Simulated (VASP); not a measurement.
Write the native input for VASP 6.6.1 that does the following.

| Item | Value |
| --- | --- |
| Task | single point |
| Functional | PBEsol |
| Potentials or basis | VASP PAW PBE potentials, release 64 (Ge_d) |
| Cutoff | 500 eV |
| k mesh | 12 × 12 × 12 |
| Occupations | gaussian, width 0.1 eV |
| Spin | no spin polarisation |
| Dipole correction | no |
| Further INCAR settings | ALGO = Normal; EDIFF = 1e-06; NBANDS = 21 |

The structure of Ge lies in POSCAR:

```
Ge
1.0
    0.0000000000      2.8378882709      2.8378882709
    2.8378882709      0.0000000000      2.8378882709
    2.8378882709      2.8378882709      0.0000000000
Ge
2
Direct
    0.0000000000      0.0000000000      0.0000000000
    0.2500000000      0.2500000000      0.2500000000
```

One way to write it, as run:

INCAR

```
ALGO     = Normal         # electronic algorithm
EDIFF    = 1E-6           # SCF threshold, eV
ENCUT    = 500            # plane-wave cutoff, eV
GGA      = PS             # functional
GGA_COMPAT= False        
ISIF     = 2              # what is computed and relaxed
ISMEAR   = 0              # smearing method
LASPH    = True           # aspherical terms in the spheres
LCHARG   = False          # write CHGCAR
LREAL    = False          # projectors in reciprocal space
LWAVE    = False          # write WAVECAR
NBANDS   = 21             # bands
NELM     = 120            # most SCF steps
PREC     = Accurate       # precision mode
SIGMA    = 0.1            # smearing width, eV
```

KPOINTS

```
k-points
0
Gamma
  12 12 12
```

Potentials or basis: VASP PAW PBE potentials, release 64 (Ge_d).

The run is started by

```sh
$ cat potpaw_PBE.64/Ge_d/POTCAR > POTCAR
$ mpirun -np 1 vasp_std > vasp.out
```

Results of the run:

```
Pressure               : -0.5 GPa
Band gap on the k mesh : zero (filled and empty bands touch)
```

Caveat: semilocal functionals underestimate gaps, and a narrow one can read as zero; the PAW data sets were made with another functional, which shifts forces and pressure a little.

It took 34 s on 1 thread of Intel Xeon 8481C, with other jobs on the host, peak memory 0.2 GiB.
